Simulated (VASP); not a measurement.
# Sb in VASP: single point with LDA

Aim: the single point of Sb with LDA.

Everything below comes from runs of VASP 6.6.1. Logs are shortened: lines on timing, memory, paths and dates and some standing lists are left out, and cuts for length are marked.

### 1 The cell of the first run

The cell holds a sheet with vacuum, 2 atoms: a = 4.006 Å, b = 4.006 Å, c = 27.100 Å, α = 90.00°, β = 90.00°, γ = 120.00°.

### 2 Single point, LDA

File INCAR:

```
ALGO = Normal ; DIPOL = 0.5 0.5 0.289
EDIFF = 1E-6 ; ENCUT = 400
GGA = CA ; GGA_COMPAT = F
IDIPOL = 3 ; ISIF = 2
ISMEAR = 0 ; LASPH = T
LCHARG = F ; LDIPOL = T
LREAL = F ; LWAVE = F
NBANDS = 12 ; NELM = 120
NELMDL = -8 ; PREC = Accurate
SIGMA = 0.03
```

File KPOINTS:

```
k-points
0
Gamma
  12 12 1
```

File POSCAR:

```
Sb
1.0
    4.0057223115      0.0000000000      0.0000000000
   -2.0028611557      3.4690572823      0.0000000000
    0.0000000000      0.0000000000     27.1000000030
Sb
2
Direct
    0.3333333333      0.6666666667      0.2587665593
    0.6666666667      0.3333333333      0.3187242155
```

Potentials or basis: VASP PAW LDA potentials, release 64 (Sb).

Command:

```
cat potpaw_LDA.64/Sb/POTCAR > POTCAR
mpirun -np 1 vasp_std > vasp.out
```

OUTCAR:

```text
EDIFF = 1E-6
   ENCUT = 400
   GGA = CA
   ISIF = 2
   ISMEAR = 0
   LASPH = T
   LREAL = F
   NELM = 120
   NELMDL = -8
   PREC = Accurate

 ion  position               nearest neighbor table
   1  0.333  0.667  0.259-   2 2.83   2 2.83   2 2.83
   2  0.667  0.333  0.319-   1 2.83   1 2.83   1 2.83

  LATTYP: Found a hexagonal cell.
 ALAT       =     4.0057223115
 C/A-ratio  =     6.7653216812

  Lattice vectors:

 A1 = (   4.0057223115,   0.0000000000,   0.0000000000)
 A2 = (  -2.0028611557,   3.4690572823,   0.0000000000)
 A3 = (   0.0000000000,   0.0000000000,  27.1000000030)

Analysis of symmetry for initial positions (statically):
=====================================================================
 Subroutine PRICEL returns:
 Original cell was already a primitive cell.

 Routine SETGRP: Setting up the symmetry group for a
 hexagonal supercell.

 Subroutine GETGRP returns: Found 12 space group operations
 (whereof  6 operations were pure point group operations)
 out of a pool of 24 trial point group operations.

The static configuration has the point symmetry C_3v.
 The point group associated with its full space group is D_3d.

Analysis of symmetry for dynamics (positions and initial velocities):
=====================================================================
 Subroutine PRICEL returns:
 Original cell was already a primitive cell.

 Routine SETGRP: Setting up the symmetry group for a
 hexagonal supercell.

 Subroutine GETGRP returns: Found 12 space group operations
 (whereof  6 operations were pure point group operations)
 out of a pool of 24 trial point group operations.

The dynamic configuration has the point symmetry C_3v.
 The point group associated with its full space group is D_3d.

 Subroutine INISYM returns: Found 12 space group operations
 (whereof  6 operations are pure point group operations),
 and found     1 'primitive' translations

----------------------------------------------------------------------------------------

                                     Primitive cell

  volume of cell :     376.5838

  direct lattice vectors                    reciprocal lattice vectors
     4.005722311  0.000000000  0.000000000     0.249642866  0.144131376  0.000000000
    -2.002861156  3.469057282  0.000000000     0.000000000  0.288262752  0.000000000
     0.000000000  0.000000000 27.100000003     0.000000000  0.000000000  0.036900369

  length of vectors
     4.005722311  4.005722312 27.100000003     0.288262752  0.288262752  0.036900369

  position of ions in fractional coordinates (direct lattice)
     0.333333333  0.666666667  0.258766559
     0.666666667  0.333333333  0.318724215

  ion indices of the primitive-cell ions
   primitive index   ion index
                 1           1
                 2           2

----------------------------------------------------------------------------------------

 KPOINTS: k-points

Automatic generation of k-mesh.
 Grid dimensions read from file:
 generate k-points for:   12   12    1

 Generating k-lattice:

  Cartesian coordinates                     Fractional coordinates (reciprocal lattice)
     0.020803572  0.012010948  0.000000000     0.083333333  0.000000000  0.000000000
     0.000000000  0.024021896  0.000000000     0.000000000  0.083333333  0.000000000
     0.000000000  0.000000000  0.036900369     0.000000000  0.000000000  1.000000000

  Length of vectors
     0.024021896  0.024021896  0.036900369

  Shift w.r.t. Gamma in fractional coordinates (k-lattice)
     0.000000000  0.000000000  0.000000000

 Subroutine IBZKPT returns following result:
 ===========================================

 Found     19 irreducible k-points:

 Following reciprocal coordinates:
            Coordinates               Weight
  0.000000  0.000000  0.000000      1.000000
  0.083333 -0.000000  0.000000      6.000000
  0.166667  0.000000  0.000000      6.000000
  0.250000  0.000000  0.000000      6.000000
  0.333333  0.000000  0.000000      6.000000
  0.416667  0.000000  0.000000      6.000000
[... 11 lines left out ...]
  0.333333  0.250000  0.000000     12.000000
  0.333333  0.333333  0.000000      2.000000
   k-points           NKPTS =     19   k-points in BZ     NKDIM =     19   number of bands    NBANDS=     12
   number of dos      NEDOS =    301   number of ions     NIONS =      2
   total plane-waves  NPLWV = 141120
   dimension x,y,z NGX =    28 NGY =   28 NGZ =  180
   dimension x,y,z NGXF=    56 NGYF=   56 NGZF=  360
   ions per type =               2
   NGX,Y,Z   is equivalent  to a cutoff of  11.62, 11.62, 11.04 a.u.
   NGXF,Y,Z  is equivalent  to a cutoff of  23.24, 23.24, 22.08 a.u.
 SYSTEM =  unknown system
   PREC   = accura    normal or accurate (medium, high low for compatibility)
   ISTART =      0    job   : 0-new  1-cont  2-samecut
   ICHARG =      2    charge: 1-file 2-atom 10-const
   ISPIN  =      1    spin polarized calculation?
   LNONCOLLINEAR =      F non collinear calculations
   LSORBIT =      F    spin-orbit coupling
   LASPH  =      T    aspherical Exc in radial PAW
   ENCUT  =  400.0 eV  29.40 Ry    5.42 a.u.   6.53  6.53 44.19*2*pi/ulx,y,z
   NELM   =    120;   NELMIN=  2; NELMDL= -8     # of ELM steps
   EDIFF  = 0.1E-05   stopping-criterion for ELM
   LREAL  =      F    real-space projection
   EDIFFG = 0.1E-04   stopping-criterion for IOM
   NSW    =      0    number of steps for IOM
   IBRION =     -1    ionic relax: 0-MD 1-quasi-New 2-CG
   NFREE  =      0    steps in history (QN), initial steepest desc. (CG)
   ISIF   =      2    stress and relaxation
   ISYM   =      2    0-nonsym 1-usesym 2-fastsym
   POTIM  = 0.5000    time-step for ionic-motion
   TEBEG  =    0.0;   TEEND  =   0.0 temperature during run
   PSTRESS=    0.0 pullay stress
   NELECT =      10.0000    total number of electrons
   NUPDOWN=      -1.0000    fix difference up-down
   EMIN   =  10.00;   EMAX   =-10.00  energy-range for DOS
   EFERMI =   0.00;   METHOD = LEGACY
   ISMEAR =     0;   SIGMA  =   0.03  broadening in eV -4-tet -1-fermi 0-gaus
   EFERMI_NEDOS =   21; number of points for ismear=-14 and -15
   IALGO  =     38    algorithm
   IMIX   =      4    mixing-type and parameters
     AMIX     =   0.40;   BMIX     =  1.00
     AMIX_MAG =   1.60;   BMIX_MAG =  1.00
  volume/ion in A,a.u.               =     188.29      1270.66
  Fermi-wavevector in a.u.,A,eV,Ry     =   0.488413  0.922968  3.245639  0.238548
  Thomas-Fermi vector in A             =   1.490211
   LORBIT       =      0    0 simple, 1 ext, 2 COOP (PROOUT), +10 PAW based schemes
   GGA     = CA    functional components
   LHFCALC =     F    Hartree Fock is set to
   AEXX    =    0.0000 exact exchange contribution
   IVDW    =     0    specifies the selected vdW correction
   LEPSILON=     F    determine dielectric tensor
   LRPA    =     F    only Hartree local field effects (RPA)
 non-spin polarized calculation
 Gauss-broadening in eV      SIGMA  =   0.03
  energy-cutoff  :      400.00
  volume of cell :      376.58
 maximum number of plane-waves:      6941
 NGX is ok and might be reduce to    28

 number of electron      10.0000000 magnetization

 dipolmoment           0.000000      0.000000      0.000001 electrons x Angstroem

 number of electron       9.9999999 magnetization

 dipolmoment           0.000000      0.000000     -0.000000 electrons x Angstroem

 Free energy of the ion-electron system (eV)
  ---------------------------------------------------
  ext. energy  EPLUGINS =         0.00000000
  ---------------------------------------------------
  free energy    TOTEN  =        -9.12939376 eV

  energy without entropy =       -9.12939376  energy(sigma->0) =       -9.12939376

 E-fermi :  -2.9859     XC(G=0):  -2.0838

 val. band max:       -3.1292352513   @ k =   0.0000   0.0000   0.0000
 cond. band min:      -2.0187151583   @ k =   0.3333   0.0000   0.0000
 fundamental gap:      1.1105200931
 Fermi energy:        -2.9859487600

 k-point     1 :       0.0000    0.0000    0.0000
  band No.  band energies     occupation
      1     -14.9798      2.00000
      2      -9.6315      2.00000
      3      -3.9687      2.00000
      4      -3.1292      2.00000
      5      -3.1292      2.00000
      6      -1.4471      0.00000
      7      -0.2652      0.00000
      8      -0.2652      0.00000
      9       1.1982      0.00000
     10       1.5736      0.00000
     11       2.0071      0.00000
     12       2.2692      0.00000

 k-point     2 :       0.0833   -0.0000    0.0000
  band No.  band energies     occupation
      1     -14.8995      2.00000
      2      -9.6160      2.00000
      3      -3.9341      2.00000
      4      -3.9245      2.00000
      5      -3.3210      2.00000
      6      -0.9554      0.00000
      7      -0.3400      0.00000
      8      -0.0810      0.00000
      9       1.3104      0.00000
     10       1.6565      0.00000
     11       2.0910      0.00000
     12       2.3576      0.00000

 k-point     3 :       0.1667    0.0000    0.0000
  band No.  band energies     occupation
      1     -14.6609      2.00000
      2      -9.6070      2.00000
      3      -5.1289      2.00000
      4      -3.8232      2.00000
      5      -3.7414      2.00000
      6      -1.3831      0.00000
      7       0.2661      0.00000
      8       0.3065      0.00000
      9       1.5601      0.00000
     10       1.9055      0.00000
     11       2.3337      0.00000
     12       2.6100      0.00000
[... 211 lines left out ...]
 k-point    18 :       0.3333    0.2500    0.0000
  band No.  band energies     occupation
      1     -12.4371      2.00000
      2     -11.3764      2.00000
      3      -6.8573      2.00000
      4      -5.5086      2.00000
      5      -4.7366      2.00000
      6      -1.6439      0.00000
      7       0.0230      0.00000
      8       0.6071      0.00000
      9       3.1009      0.00000
     10       3.6241      0.00000
     11       4.0905      0.00000
     12       4.4827      0.00000

 k-point    19 :       0.3333    0.3333    0.0000
  band No.  band energies     occupation
      1     -11.8923      2.00000
      2     -11.8923      2.00000
      3      -7.0534      2.00000
      4      -5.1065      2.00000
      5      -5.1065      2.00000
      6      -1.8728      0.00000
      7       0.4468      0.00000
      8       0.4468      0.00000
      9       3.3614      0.00000
     10       4.2675      0.00000
     11       4.2675      0.00000
     12       4.6675      0.00000

------------------------ aborting loop because EDIFF is reached ----------------------------------------

 vacuum level on the upper side and lower side of the slab       (xc-potential included)        -0.007        -0.007

  FORCE on cell =-STRESS in cart. coord.  units (eV):
  Direction    XX          YY          ZZ          XY          YZ          ZX
  --------------------------------------------------------------------------------------
  -------------------------------------------------------------------------------------
  Total        0.1246863      0.1246863      0.2545159      0.0000000      0.0000000      0.0000000
  in kB        0.5304782      0.5304782      1.0828391      0.0000000      0.0000000      0.0000000
  external PRESSURE =       0.7145985 kB  Pullay stress =       0.0000000 kB

 VOLUME and BASIS-vectors are now :
 -----------------------------------------------------------------------------
  energy-cutoff  :      400.00
  volume of cell :      376.58
      direct lattice vectors                 reciprocal lattice vectors
     4.005722311  0.000000000  0.000000000     0.249642866  0.144131376  0.000000000
    -2.002861156  3.469057282  0.000000000     0.000000000  0.288262752  0.000000000
     0.000000000  0.000000000 27.100000003     0.000000000  0.000000000  0.036900369

 POSITION                                       TOTAL-FORCE (eV/Angst)
 -----------------------------------------------------------------------------------
     -0.00000      2.31270      7.01257         0.000000     -0.000000     -0.160019
      2.00286      1.15635      8.63743        -0.000000      0.000000      0.160019
 -----------------------------------------------------------------------------------
    total drift:                               -0.000000      0.000000     -0.000003

  FREE ENERGIE OF THE ION-ELECTRON SYSTEM (eV)
  ---------------------------------------------------
  free  energy   TOTEN  =        -9.1293937614 eV

  energy  without entropy=       -9.1293937614  energy(sigma->0) =       -9.12939376

 vacuum level on the upper side and lower side of the slab         1.844         1.844
```

Wall time 97 s (1 thread of Intel Xeon 8481C, shared host); peak memory 0.29 GiB.

What came out:

- Free energy: -9.1294 eV
- Largest force: 0.160 eV/Å
- Band gap on the k mesh: 1.11 eV (least direct gap 1.68 eV)

Forces in eV/Å, atoms in the order of the input:
```
Sb   0.000  0.000 -0.160
Sb   0.000  0.000  0.160
```

Levels at points of the mesh, in eV from the valence-band top:
```csv
k point,band 3,band 4,band 5,band 6,band 7,band 8
"(0.00, 0.00, 0.00)",-0.84,0.00,0.00,1.68,2.86,2.86
"(0.50, 0.00, 0.00)",-3.21,-1.72,-1.68,1.52,2.30,3.63
```

Caveat: spin-orbit coupling is left out, which moves the levels of the heavy elements.
